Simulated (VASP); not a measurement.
BeC3, 4 atoms in the cell. Symmetry: I4/mmm, No. 139, tetragonal system. The conventional cell has a = 3.987 Å, b = 3.987 Å, c = 5.771 Å, α = 90.00°, β = 90.00°, γ = 90.00°. Within 2.6 Å of Be (site symmetry 4/mmm) lie 4 C at 1.99 Å. Within 2.6 Å of C (site symmetry mmm) lie 2 Be at 1.99 Å and 2 C at 1.99 Å. C (site symmetry 4/mmm) has 4 C at 1.99 Å within 2.6 Å. The cell was generated, and may not be a known phase.

| Property | Result |
| --- | --- |
| Program | VASP 6.6.1 |
| Task | relaxation of cell and atoms |
| Functional | PBE |
| Potentials or basis | VASP PAW PBE potentials, release 64 (Be, C) |
| Cutoff | 600 eV |
| k mesh | 6 × 6 × 6 |
| Occupations | gaussian, width 0.1 eV |
| Spin | no spin polarisation |
| Dipole correction | no |
| Further INCAR settings | ALGO = Normal; EDIFF = 1e-07; IBRION = 2; EDIFFG = -0.04; NSW = 90; ISIF = 3 |

Potentials or basis: VASP PAW PBE potentials, release 64 (Be, C).

Command:

```sh
$ cat potpaw_PBE.64/Be/POTCAR potpaw_PBE.64/C/POTCAR > POTCAR
$ mpirun -np 1 vasp_std > vasp.out
```

Hardware: 1 thread of Intel(R) Xeon(R) Processor (Emerald Rapids), with other jobs on the host.

Q: How long does it take, and how much memory?

A: Run time: 3.4 min on 1 thread of Intel(R) Xeon(R) Processor (Emerald Rapids), on a shared host, peak memory 0.19 GiB. Counts: scf iterations 142, k points 30, ion steps 16.
